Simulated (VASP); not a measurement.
Wanted: the native input for a VASP 6.6.1 run.

- Task: single point
- Functional: PBEsol
- Potentials or basis: VASP PAW PBE potentials, release 64 (Pb_d, O)
- Cutoff: 600 eV
- k mesh: 8 × 8 × 4
- Occupations: gaussian, width 0.02 eV
- Spin: no spin polarisation
- Dipole correction: no
- Further INCAR settings: ALGO = Normal; EDIFF = 1e-06; NBANDS = 50

The structure of PbO lies in POSCAR:

```
PbO
1.0
    2.8201423582     -2.8201423582      0.0000000000
    2.8201423582      2.8201423582      0.0000000000
    0.0000000000      0.0000000000     10.1412666477
Pb O
4 4
Direct
    0.7500000000      0.2500000000      0.8668116917
    0.2500000000      0.7500000000      0.1331883083
    0.7500000000      0.2500000000      0.3668116917
    0.2500000000      0.7500000000      0.6331883083
    0.2500000000      0.2500000000      0.2500000000
    0.7500000000      0.7500000000      0.7500000000
    0.2500000000      0.2500000000      0.7500000000
    0.7500000000      0.7500000000      0.2500000000
```

One way to write it, as run:

INCAR

```
  PREC = Accurate
  ENCUT = 600
  EDIFF = 1E-6
  ISMEAR = 0
  SIGMA = 0.02
  LREAL = False
  LASPH = True
  NELM = 120
  ALGO = Normal
  ISIF = 2
  LWAVE = False
  LCHARG = True
  GGA = PS
  LELF = True
  LVHAR = True
  NBANDS = 50
  GGA_COMPAT = False
```

KPOINTS

```
regular mesh
0
Gamma
  8 8 4
```

Potentials or basis: VASP PAW PBE potentials, release 64 (Pb_d, O).

Command:

```bash
$ cat potpaw_PBE.64/Pb_d/POTCAR potpaw_PBE.64/O/POTCAR > POTCAR
$ mpirun -np 1 vasp_std > vasp.out
```

Results of the run:

* Pressure: 0.0 GPa
* Largest force: 0.030 eV/Å
* Band gap on the k mesh: 1.23 eV

Caveat: the PAW data sets were made with another functional, which shifts forces and pressure a little; spin-orbit coupling is left out, which moves the levels of the heavy elements.

Wall time 11 min on 1 thread of Oxide Virtual Turin-like Processor, with other jobs on the host, peak memory 0.46 GiB.
